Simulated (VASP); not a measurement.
# Fe (P6_3/mmc) in VASP: further runs, part 2 of 2

VASP 6.6.1. Earlier steps stand in the parts before.

## 3. Electric field gradients, PBE (volume scaled by 1.01)

INCAR reads:

```
SYSTEM = Fe
PREC = Accurate
ENCUT = 520
EDIFF = 1E-8
ISMEAR = -1
SIGMA = 0.08
LREAL = .FALSE.
LASPH = .TRUE.
NELM = 80
ALGO = Normal
ISIF = 2
LWAVE = .FALSE.
LCHARG = .FALSE.
GGA = PE
LEFG = .TRUE.
NBANDS = 15
```

KPOINTS reads:

```
Automatic mesh
0
G
  17 17 10
  0 0 0
```

POSCAR reads:

```
Fe
1.0
    2.4422445470      0.0000000000      0.0000000000
   -1.2211222735      2.1150458200      0.0000000000
    0.0000000000      0.0000000000      3.8546984657
Fe
2
Direct
    0.3333333333      0.6666666667      0.2500000000
    0.6666666667      0.3333333333      0.7500000000
```

Potentials or basis: VASP PAW PBE potentials, release 64 (Fe).

On the command line:

```bash
cat potpaw_PBE.64/Fe/POTCAR > POTCAR
mpirun -np 1 vasp_std > vasp.out
```

OUTCAR:

```text
SYSTEM = Fe
   PREC = Accurate
   ENCUT = 520
   EDIFF = 1E-8
   ISMEAR = -1
   LREAL = .FALSE.
   LASPH = .TRUE.
   NELM = 80
   ISIF = 2
   GGA = PE

 ion  position               nearest neighbor table
   1  0.333  0.667  0.250-   2 2.39   2 2.39   2 2.39   2 2.39   2 2.39   2 2.39
   2  0.667  0.333  0.750-   1 2.39   1 2.39   1 2.39   1 2.39   1 2.39   1 2.39

  LATTYP: Found a hexagonal cell.
 ALAT       =     2.4422445470
 C/A-ratio  =     1.5783425417

  Lattice vectors:

 A1 = (   2.4422445470,   0.0000000000,   0.0000000000)
 A2 = (  -1.2211222735,   2.1150458200,   0.0000000000)
 A3 = (   0.0000000000,   0.0000000000,   3.8546984657)

Analysis of symmetry for initial positions (statically):
=====================================================================
 Subroutine PRICEL returns:
 Original cell was already a primitive cell.

 Routine SETGRP: Setting up the symmetry group for a
 hexagonal supercell.
[... 622 lines left out ...]
  volume of cell :       19.91
      direct lattice vectors                 reciprocal lattice vectors
     2.442244547  0.000000000  0.000000000     0.409459405  0.236401498  0.000000000
    -1.221122274  2.115045820  0.000000000     0.000000000  0.472802996  0.000000000
     0.000000000  0.000000000  3.854698466     0.000000000  0.000000000  0.259423664

 POSITION                                       TOTAL-FORCE (eV/Angst)
 -----------------------------------------------------------------------------------
     -0.00000      1.41003      0.96367        -0.000000      0.000000      0.000000
      1.22112      0.70502      2.89102         0.000000      0.000000      0.000000
 -----------------------------------------------------------------------------------
    total drift:                                0.000000     -0.000000     -0.000000

  FREE ENERGIE OF THE ION-ELECTRON SYSTEM (eV)
  ---------------------------------------------------
  free  energy   TOTEN  =       -16.3245594267 eV

  energy  without entropy=      -16.2703048617  energy(sigma->0) =      -16.29743214

 Electric field gradients (V/A^2)
---------------------------------------------------------------------
 ion       V_xx      V_yy      V_zz      V_xy      V_xz      V_yz
---------------------------------------------------------------------
   1       3.839     3.839    -7.678    -0.000     0.000    -0.000
   2       3.839     3.839    -7.678    -0.000    -0.000     0.000
---------------------------------------------------------------------

 Electric field gradients after diagonalization (V/A^2)
 (convention: |V_zz| > |V_xx| > |V_yy|)
----------------------------------------------------------------------
 ion       V_xx      V_yy      V_zz     asymmetry (V_yy - V_xx)/ V_zz
----------------------------------------------------------------------
   1       3.839     3.839    -7.678       0.000
   2       3.839     3.839    -7.678       0.000
----------------------------------------------------------------------

           NMR quadrupolar parameters

 Cq : quadrupolar parameter    Cq=e*Q*V_zz/h
 eta: asymmetry parameters     (V_yy - V_xx)/ V_zz
 Q  : nuclear electric quadrupole moment in mb (millibarn)
----------------------------------------------------------------------
 ion       Cq(MHz)       eta       Q (mb)
----------------------------------------------------------------------
   1      -0.019       0.000       1.000
   2      -0.019       0.000       1.000
----------------------------------------------------------------------
```

stdout:

```text
POSCAR found type information on POSCAR Fe
 POSCAR found :  1 types and       2 ions
 scaLAPACK will be used
 LDA part: xc-table for (Slater+PW92), standard interpolation
 POSCAR, INCAR and KPOINTS ok, starting setup
 FFT: planning ... GRIDC
 FFT: planning ... GRID_SOFT
 FFT: planning ... GRID
 WAVECAR not read
 entering main loop
ion   1

ion   2
```

Wall time 39 s (1 thread of AMD EPYC 7R13 (Zen 3), shared host); peak memory 0.13 GiB.

Results:

```yaml
Free_energy: -16.3246 eV
Pressure: 6.9 GPa
Band_gap_on_the_k_mesh: zero (band 8 reaches 8.04 eV, above the bottom of band 9 at 6.16 eV)
```

Stress tensor (GPa, compression positive):
```
6.54 0.00 0.00
0.00 6.54 0.00
0.00 0.00 7.54
```

Levels at points of the mesh, in eV from the Fermi level:
| k point | band 5 | band 6 | band 7 | band 8 | band 9 | band 10 | band 11 | band 12 |
| --- | --- | --- | --- | --- | --- | --- | --- | --- |
| (0.00, 0.00, 0.00) | -1.56 | -1.23 | -1.23 | -0.88 | -0.88 | 0.57 | 0.73 | 0.73 |
| (0.00, 0.00, 0.50) | -1.84 | -1.84 | -1.84 | -1.84 | 0.33 | 0.33 | 0.33 | 0.33 |

Electric field gradients, principal values (V/Å²):
```csv
atom,least,middle,greatest (by size)
1 Fe,3.839,3.839,-7.678
2 Fe,3.839,3.839,-7.678
```

Caveat: without QUAD_EFG the Cq values of the log hold for a quadrupole moment of 1 mb, not for the nuclei; the run has no spin polarisation.

## 4. Electric field gradients, PBE (volume scaled by 1.01)

INCAR reads:

```
PREC = Accurate
ENCUT = 520
EDIFF = 1E-8
ISMEAR = -1
SIGMA = 0.08
LREAL = F
LASPH = T
NELM = 60
ALGO = Normal
ISIF = 2
LWAVE = F
LCHARG = F
GGA = PE
LEFG = T
NBANDS = 15
```

KPOINTS reads:

```
regular mesh
0
Gamma
  17 17 10
```

POSCAR is that of step 3.

Potentials or basis: VASP PAW PBE potentials, release 64 (Fe).

On the command line:

```bash
cat potpaw_PBE.64/Fe/POTCAR > POTCAR
mpirun -np 1 vasp_std > vasp.out
```

OUTCAR:

```text
PREC = Accurate
   ENCUT = 520
   EDIFF = 1E-8
   ISMEAR = -1
   LREAL = F
   LASPH = T
   NELM = 60
   ISIF = 2
   GGA = PE

 ion  position               nearest neighbor table
   1  0.333  0.667  0.250-   2 2.39   2 2.39   2 2.39   2 2.39   2 2.39   2 2.39
   2  0.667  0.333  0.750-   1 2.39   1 2.39   1 2.39   1 2.39   1 2.39   1 2.39

  LATTYP: Found a hexagonal cell.
 ALAT       =     2.4422445470
 C/A-ratio  =     1.5783425417

  Lattice vectors:

[... 645 lines left out ...]

  FREE ENERGIE OF THE ION-ELECTRON SYSTEM (eV)
  ---------------------------------------------------
  free  energy   TOTEN  =       -16.3245594267 eV

  energy  without entropy=      -16.2703048617  energy(sigma->0) =      -16.29743214

 Electric field gradients (V/A^2)
---------------------------------------------------------------------
 ion       V_xx      V_yy      V_zz      V_xy      V_xz      V_yz
---------------------------------------------------------------------
   1       3.839     3.839    -7.678    -0.000     0.000    -0.000
   2       3.839     3.839    -7.678    -0.000    -0.000     0.000
---------------------------------------------------------------------

 Electric field gradients after diagonalization (V/A^2)
 (convention: |V_zz| > |V_xx| > |V_yy|)
----------------------------------------------------------------------
 ion       V_xx      V_yy      V_zz     asymmetry (V_yy - V_xx)/ V_zz
----------------------------------------------------------------------
   1       3.839     3.839    -7.678       0.000
   2       3.839     3.839    -7.678       0.000
----------------------------------------------------------------------

           NMR quadrupolar parameters

 Cq : quadrupolar parameter    Cq=e*Q*V_zz/h
 eta: asymmetry parameters     (V_yy - V_xx)/ V_zz
 Q  : nuclear electric quadrupole moment in mb (millibarn)
----------------------------------------------------------------------
 ion       Cq(MHz)       eta       Q (mb)
----------------------------------------------------------------------
   1      -0.019       0.000       1.000
   2      -0.019       0.000       1.000
----------------------------------------------------------------------
```

It took 38 s on 1 thread of AMD EPYC 7R13 (Zen 3), shared host; peak memory 0.13 GiB.

Results:

```
Free energy            : -16.3246 eV
Pressure               : 6.9 GPa
Band gap on the k mesh : zero (band 8 reaches 8.04 eV, above the bottom of band 9 at 6.16 eV)
```

Levels at points of the mesh, in eV from the Fermi level:
```csv
k point,band 4,band 5,band 6,band 7,band 8,band 9,band 10,band 11,band 12,band 13
"(0.00, 0.00, 0.00)",-1.71,-1.56,-1.23,-1.23,-0.88,-0.88,0.57,0.73,0.73,9.03
"(0.00, 0.00, 0.50)",-2.13,-1.84,-1.84,-1.84,-1.84,0.33,0.33,0.33,0.33,17.48
```

Electric field gradients, principal values (V/Å²):
```csv
atom,least,middle,greatest (by size)
1 Fe,3.839,3.839,-7.678
2 Fe,3.839,3.839,-7.678
```

Caveat: without QUAD_EFG the Cq values of the log hold for a quadrupole moment of 1 mb, not for the nuclei; the run has no spin polarisation. Spin polarisation is off, so any magnetic state and its effect on volume and gap are missing.
